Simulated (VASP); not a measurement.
SnO2:

```xyz
12
Lattice="5.1753 0.0000 0.0000 0.0000 5.1753 0.0000 0.0000 0.0000 5.1753" Properties=species:S:1:pos:R:3 pbc="T T T"
Sn    0.0000    0.0000    0.0000
Sn    2.5876    0.0000    2.5876
Sn    2.5876    2.5876    0.0000
Sn    0.0000    2.5876    2.5876
O     3.4214    4.3415    0.8337
O     4.3415    0.8337    3.4214
O     0.8337    3.4214    4.3415
O     1.7539    1.7539    1.7539
O     3.4214    3.4214    3.4214
O     4.3415    1.7539    0.8337
O     0.8337    4.3415    1.7539
O     1.7539    0.8337    4.3415
```

Base run:

* Program: VASP 6.6.1
* Functional: LDA
* Potentials or basis: VASP PAW LDA potentials, release 64 (Sn_d, O)
* Cutoff: 520 eV
* k mesh: 6 × 6 × 6
* Occupations: gaussian, width 0.01 eV
* Spin: no spin polarisation

Its results: band gap on the k mesh 0.50 eV (least direct gap 0.56 eV); pressure -11.7 GPa; largest force 0.040 eV/Å.

Task: The run is repeated on the same cell with these changes: functional from LDA to r2SCAN; potentials or basis from VASP PAW LDA potentials, release 64 (Sn_d, O) to VASP PAW PBE potentials, release 64 (Sn_d, O). What comes out?

Result: Band gap on the k mesh 1.14 eV (least direct gap 1.21 eV); pressure -8.1 GPa; largest force 0.012 eV/Å.

Caveats: the cell stands under tension; spin-orbit coupling is left out, which moves the levels of the heavy elements; semilocal functionals underestimate gaps, and a narrow one can read as zero (at least some runs); the PAW data sets were made with another functional, which shifts forces and pressure a little (at least some runs).

A k mesh can miss the band edges.

Wall time of the runs with 12 atoms in the input: LDA single point, 4 min; r2SCAN single point, 12 min. They ran on one MPI rank of Intel Xeon Platinum 8559C (Emerald Rapids). Launch command: `mpirun -np 1 vasp_std > vasp.out`. Each time covers all that its run computed. The hosts were shared with other jobs, which can slow a run.
